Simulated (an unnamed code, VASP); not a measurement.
## One calculation of Y2S, two programs

```
Y S
1.0
     4.59895    0.00045   -0.00278
     0.00042    4.59394   -0.01234
    -0.00436   -0.01895    6.98885
Y S
4 2
Direct
  0.00155 0.50305 0.00009
  0.99871 0.49732 0.49983
  0.50142 0.00246 0.00009
  0.49870 0.99744 0.50003
  0.49988 0.49998 0.24992
  0.49975 0.49976 0.75003
```

Change from the starting cell: cell x2, atoms moved at random (sigma 0.1 Å) and cell strained at random (1.5 %), then relaxed without symmetry.

Alike in both runs: functional PBE; k mesh 6 × 6 × 4; occupations gaussian, width 0.2 eV; no spin polarisation.

The unnamed code relaxed the structure, and its values are those at the end. VASP's run is a single point on that final structure, the one shown.

|  | VASP | unnamed code |
| --- | --- | --- |
| version | VASP 6.6.1 | unnamed code |
| potentials or method | VASP PAW PBE potentials, release 64 (Y_sv, S), cutoff 520 eV | scalar-relativistic, plane waves, PAW |
| valence electrons in the cell | 56 | 56 |

|  | VASP | unnamed code | unnamed code less VASP |
| --- | --- | --- | --- |
| gap on the k mesh at the Fermi level (eV) | none | none | - |
| pressure (GPa) | 0.0 | 0.0 | +0.06 |
| rms of the force components (eV/Å) | 0.007 | 0.007 | 0.0000 |

A gap of «none» marks a metal or a gap that the smearing closes.

Cost of the runs:

|  | unnamed code | VASP |
| --- | --- | --- |
| wall time | 116 s | not given |
| run on | 1 thread | 1 core |
| processor | Arm Neoverse V2 | Intel Xeon Platinum 8259CL (Skylake/Cascade Lake) |
| launch command | `dft run input.yaml --threads 1 --pin off --max-ram 2048MiB --backend cpu --events-out ev --progress --plain --runs-dir out` | `mpirun -np 1 vasp_std > vasp.out` |

Each time is that of a single run on a host shared with other jobs, which can slow it. The unnamed code's time covers its whole relaxation, of 4 steps. The unnamed code was a development build. These times show the scale of the cost.
